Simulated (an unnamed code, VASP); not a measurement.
**One calculation of AlNi3, two programs**

```
CELL_PARAMETERS angstrom
4.98293 0.00000 0.00000
-2.49146 4.31534 0.00000
0.00000 0.00000 18.06850
ATOMIC_POSITIONS crystal
Ni 0.49979 0.50021 0.39005
Ni 0.49979 0.99959 0.39005
Ni 0.00041 0.50021 0.39005
Ni 0.16667 0.83333 0.50000
Ni 0.16667 0.33333 0.50000
Ni 0.66667 0.83333 0.50000
Ni 0.83354 0.16646 0.60995
Ni 0.83354 0.66708 0.60995
Ni 0.33292 0.16646 0.60995
Al 0.00000 0.00000 0.38570
Al 0.66667 0.33333 0.50000
Al 0.33333 0.66667 0.61430
```

Alike in both runs: functional r2SCAN; k mesh 9 × 9 × 1; occupations methfessel-paxton of order 1, width 0.1 eV; no spin polarisation.

The unnamed code relaxed the structure, and its values are those at the end. VASP's run is a single point on that final structure, the one shown.

|  | VASP | unnamed code |
| --- | --- | --- |
| version | VASP 6.6.1 | unnamed code |
| potentials or method | VASP PAW PBE potentials, release 64 (Ni, Al), cutoff 580 eV | scalar-relativistic, plane waves, PAW |
| valence electrons in the cell | 99 | 171 |

```tsv
	VASP	unnamed code	unnamed code less VASP
gap on the k mesh at the Fermi level (eV)	none	none	-
rms of the force components (eV/Å)	0.009	0.003	-0.0069
```

VASP's potentials were made for PBE, not for r2SCAN. A gap of «none» marks a metal or a gap that the smearing closes. The functional is the same, so the differences come from potentials, cutoffs and numerics. VASP's potentials hold 99 valence electrons a cell and the unnamed code's 171, so a difference there can come from the potentials and not from the codes. The unnamed code's warnings: structure snapped to symmetry, xc potential rough in thin density.

Run times:

- unnamed code: 116 s of wall time on 4 threads of an Intel Xeon 6975P-C (Granite Rapids), started by `dft run input.yaml --threads 4 --pin off --max-ram 10240MiB --backend cpu --events-out ev --progress --plain --runs-dir out`.

Each run was timed once on a shared host, so it is rough. The unnamed code's time covers its whole relaxation, of 4 steps. The unnamed code was a development build.
